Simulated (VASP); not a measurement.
The system is Sn2PbO3.

```
Sn Pb O
1.0
     3.91312    0.00000    0.00000
     0.00000    3.91312    0.00000
     0.00000    0.00000   14.93201
Sn Pb O
4 2 6
Direct
  0.00000 0.00000 0.07950
  0.50000 0.50000 0.25383
  0.50000 0.50000 0.58717
  0.50000 0.50000 0.92050
  0.00000 0.00000 0.41283
  0.00000 0.00000 0.74617
  0.00000 0.50000 0.00000
  0.00000 0.50000 0.33333
  0.00000 0.50000 0.66667
  0.50000 0.00000 0.00000
  0.50000 0.00000 0.33333
  0.50000 0.00000 0.66667
```

| Quantity | Value |
| --- | --- |
| Program | VASP 6.6.1 |
| Task | relaxation of cell and atoms |
| Functional | PBE |
| Potentials or basis | VASP PAW PBE potentials, release 64 (Sn_d, Pb_d, O) |
| Cutoff | 600 eV |
| k mesh | 4 × 4 × 2 |
| Occupations | gaussian, width 0.1 eV |
| Spin | no spin polarisation |

At the start: pressure 0.6 GPa; volume 19.05 Å³/atom.

Where does the relaxation end?

Over 17 steps the energy falls by 22.8 meV/atom and the volume is 20.06 Å³/atom (+5.3 %); space group P4mm (No. 99, to 0.1 Å) before and after.

The path:
```tsv
step	energy change (eV)	largest force (eV/Å)	pressure (GPa)	volume (Å³)
1	0.0000	0.9816	0.63	228.65
2	-0.2225	0.5838	-0.14	231.15
3	-0.2305	0.4878	-0.28	231.73
4	-0.2445	0.0813	0.55	230.78
5	-0.2448	0.0915	0.46	230.89
6	-0.2501	0.1216	0.03	232.53
7	-0.2505	0.1657	-0.09	233.06
8	-0.2557	0.1544	-0.07	233.79
9	-0.2662	0.1192	0.04	235.96
10	-0.2651	0.3352	0.33	240.25
11	-0.2692	0.2186	0.17	238.03
12	-0.2731	0.1115	-0.05	240.08
13	-0.2733	0.0865	-0.09	240.57
14	-0.2730	0.0826	-0.20	241.54
15	-0.2733	0.0758	-0.14	240.77
16	-0.2737	0.0753	0.16	240.61
17	-0.2738	0.0367	0.05	240.67
```

Final structure:
```
Sn Pb O
1.0
     3.91787    0.00000    0.00000
     0.00000    3.91787    0.00000
     0.00000    0.00000   15.67879
Sn Pb O
4 2 6
Direct
  0.00000 0.00000 0.07694
  0.50000 0.50000 0.25801
  0.50000 0.50000 0.59402
  0.50000 0.50000 0.93039
  0.00000 0.00000 0.41032
  0.00000 0.00000 0.74613
  0.00000 0.50000 0.00044
  0.00000 0.50000 0.32792
  0.00000 0.50000 0.66374
  0.50000 0.00000 0.00044
  0.50000 0.00000 0.32792
  0.50000 0.00000 0.66374
```

Timing: the PBE cell relaxation behind this (12 atoms in its input) needed 22 min (wall time) on 2 MPI ranks of Intel Xeon Platinum 8488C (Sapphire Rapids). Launch command: `mpirun -np 2 vasp_std > vasp.out`. The host was shared with other jobs, which can slow a run.
